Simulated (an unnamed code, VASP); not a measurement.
# One calculation of ZnO, two programs

File INCAR:

```
ALGO     = Normal         # electronic algorithm
DIPOL    = 0.5 0.5 0.416
EDIFF    = 1E-7           # SCF threshold, eV
ENCUT    = 520            # plane-wave cutoff, eV
GGA      = PE             # functional
IDIPOL   = 3            
ISIF     = 2              # what is computed and relaxed
ISMEAR   = 0              # smearing method
LASPH    = T              # aspherical terms in the spheres
LCHARG   = F              # write CHGCAR
LDIPOL   = T            
LREAL    = Auto         
LWAVE    = F              # write WAVECAR
NBANDS   = 126            # bands
NELM     = 80             # most SCF steps
PREC     = Accurate       # precision mode
SIGMA    = 0.05           # smearing width, eV
```

Contents of KPOINTS:

```
k-points
0
Gamma
  3 3 1
```

File POSCAR:

```
ZnO
1.0
    6.5589506404      0.0000000000      0.0000000000
    0.0000000000      5.2931304652      0.0000000000
    0.0000000000      0.0000000000     27.1019208562
Zn O
12 12
Direct
    0.5000000000      0.9984973118      0.2951820295
    0.0000000000      0.9984973118      0.2951820295
    0.7500000000      0.4984973118      0.3301132428
    0.2500000000      0.4984973118      0.3301132428
    0.7500000000      0.9984973118      0.3999756695
    0.2500000000      0.9984973118      0.3999756695
    0.0003489109      0.4944346738      0.4322458881
    0.4996510891      0.4944346738      0.4322458881
   -0.0000560936      0.9959070278      0.5076060592
    0.5000560936      0.9959070278      0.5076060592
    0.2500000000      0.4637951888      0.5281239246
    0.7500000000      0.4600450373      0.5259533203
    0.5000000000      0.6194026882      0.2951820295
    0.0000000000      0.6194026882      0.2951820295
    0.7500000000      0.1194026882      0.3301132428
    0.2500000000      0.1194026882      0.3301132428
    0.7500000000      0.6194026882      0.3999756695
    0.2500000000      0.6194026882      0.3999756695
   -0.0000880096      0.1174572488      0.4339988573
    0.5000880096      0.1174572488      0.4339988573
    0.0002193323      0.6181876655      0.5042928851
    0.4997806677      0.6181876655      0.5042928851
    0.2500000000      0.1120989993      0.5377887663
    0.7500000000      0.1131033950      0.5381899519
```

Input for the unnamed code:

```yaml
crystal:
  lattice:
    - [6.5589506404, 0.0, 0.0]
    - [0.0, 5.2931304652, 0.0]
    - [0.0, 0.0, 27.1019208562]
  atoms:
    - { symbol: Zn, position: [0.5, 0.9984973118, 0.2951820295] }
    - { symbol: Zn, position: [0.0, 0.9984973118, 0.2951820295] }
    - { symbol: O, position: [0.5, 0.6194026882, 0.2951820295] }
    - { symbol: O, position: [0.0, 0.6194026882, 0.2951820295] }
    - { symbol: Zn, position: [0.75, 0.4984973118, 0.3301132428] }
    - { symbol: Zn, position: [0.25, 0.4984973118, 0.3301132428] }
    - { symbol: O, position: [0.75, 0.1194026882, 0.3301132428] }
    - { symbol: O, position: [0.25, 0.1194026882, 0.3301132428] }
    - { symbol: Zn, position: [0.75, 0.9984973118, 0.3999756695] }
    - { symbol: Zn, position: [0.25, 0.9984973118, 0.3999756695] }
    - { symbol: O, position: [0.75, 0.6194026882, 0.3999756695] }
    - { symbol: O, position: [0.25, 0.6194026882, 0.3999756695] }
    - { symbol: Zn, position: [0.0003489109, 0.4944346738, 0.4322458881] }
    - { symbol: Zn, position: [0.4996510891, 0.4944346738, 0.4322458881] }
    - { symbol: O, position: [-8.80096e-05, 0.1174572488, 0.4339988573] }
    - { symbol: O, position: [0.5000880096, 0.1174572488, 0.4339988573] }
    - { symbol: Zn, position: [-5.60936e-05, 0.9959070278, 0.5076060592] }
    - { symbol: Zn, position: [0.5000560936, 0.9959070278, 0.5076060592] }
    - { symbol: O, position: [0.0002193323, 0.6181876655, 0.5042928851] }
    - { symbol: O, position: [0.4997806677, 0.6181876655, 0.5042928851] }
    - { symbol: Zn, position: [0.25, 0.4637951888, 0.5281239246] }
    - { symbol: Zn, position: [0.75, 0.4600450373, 0.5259533203] }
    - { symbol: O, position: [0.25, 0.1120989993, 0.5377887663] }
    - { symbol: O, position: [0.75, 0.113103395, 0.5381899519] }
basis:
  ecutwfc: 420
kpoints:
  mp_grid: { grid: [3, 3, 1] }
hamiltonian:
  xc: pbe
scf:
  occupations: { method: gaussian, width: 0.05 }
output:
  forces: true
  eigenvalues: true
  write_density: true
  volumetric_format: npy
efield:
  axis: 3
  dipole_correction: true
  ramp_width: 0.04
```

Alike in both runs: task single point; functional PBE; k mesh 3 × 3 × 1; occupations gaussian, width 0.05 eV; no spin polarisation.

|  | VASP | unnamed code |
| --- | --- | --- |
| version | VASP 6.6.1 | unnamed code |
| potentials or method | VASP PAW PBE potentials, release 64 (Zn, O) | scalar-relativistic, plane waves, PAW |
| plane-wave cutoff (eV) | 520 | 420 |
| valence electrons in the cell | 216 | 216 |

```csv
,VASP,unnamed code,unnamed code less VASP
gap on the k mesh at the Fermi level (eV),0.68,0.70,+0.022
least direct gap on the mesh (eV),0.68,0.70,+0.022
rms of the force components (eV/Å),0.412,0.419,+0.0076
```

Cost of the runs:

- unnamed code: 20 s of wall time on 4 threads of an Arm Neoverse V2, started by `dft run input.yaml --threads 4 --pin off --max-ram 10240MiB --backend cpu --events-out ev --progress --plain --runs-dir out`.

Each time is that of a single run on a shared host, so it is rough. A run may also have computed things that aren't shown. The unnamed code was a development build. These times show the scale of the cost.
